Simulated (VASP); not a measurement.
# La: single point with PBEsol

La:

```
CELL_PARAMETERS angstrom
0.00000 -3.80038 0.00000
3.80038 0.00000 0.00000
-1.90019 1.90019 5.50705
ATOMIC_POSITIONS crystal
La 0.00000 0.00000 0.00000
```

```
Program                : VASP 6.6.1
Task                   : single point
Functional             : PBEsol
Potentials or basis    : VASP PAW PBE potentials, release 64 (La)
Cutoff                 : 400 eV
k mesh                 : 10 × 10 × 10
Occupations            : gaussian, width 0.1 eV
Spin                   : no spin polarisation
Dipole correction      : no
Further INCAR settings : ALGO = Normal; EDIFF = 1e-06; NBANDS = 12
```

| Quantity | Value |
| --- | --- |
| Pressure | -4.2 GPa |
| Band gap on the k mesh | zero (an odd number of electrons rules out a gap without spin polarisation) |

Stress tensor (GPa, compression positive):
```
-4.56  0.00  0.00
 0.00 -4.56  0.00
 0.00  0.00 -3.48
```

Levels at points of the mesh, in eV from the Fermi level:
| k point | band 1 | band 2 | band 3 | band 4 | band 5 | band 6 | band 7 | band 8 | band 9 | band 10 |
| --- | --- | --- | --- | --- | --- | --- | --- | --- | --- | --- |
| (0.00, 0.00, 0.00) | -33.86 | -17.58 | -17.04 | -17.04 | -2.37 | -0.47 | -0.16 | 0.69 | 0.74 | 0.90 |
| (0.50, 0.00, 0.00) | -33.81 | -17.66 | -17.52 | -16.99 | -0.56 | -0.20 | 0.67 | 0.74 | 0.76 | 0.93 |
| (0.50, 0.50, 0.00) | -33.76 | -17.58 | -17.58 | -17.45 | -1.00 | 0.41 | 0.76 | 0.76 | 0.78 | 0.86 |
| (0.00, 0.00, 0.50) | -33.86 | -17.59 | -17.05 | -17.05 | -1.84 | -0.50 | -0.02 | 0.75 | 0.79 | 0.90 |

Run time: 61 s on 1 thread of Intel Xeon 8481C, with other jobs on the host, peak memory 0.24 GiB.

Caveat: the PAW data sets were made with another functional, which shifts forces and pressure a little; spin-orbit coupling is left out, which moves the levels of the heavy elements.
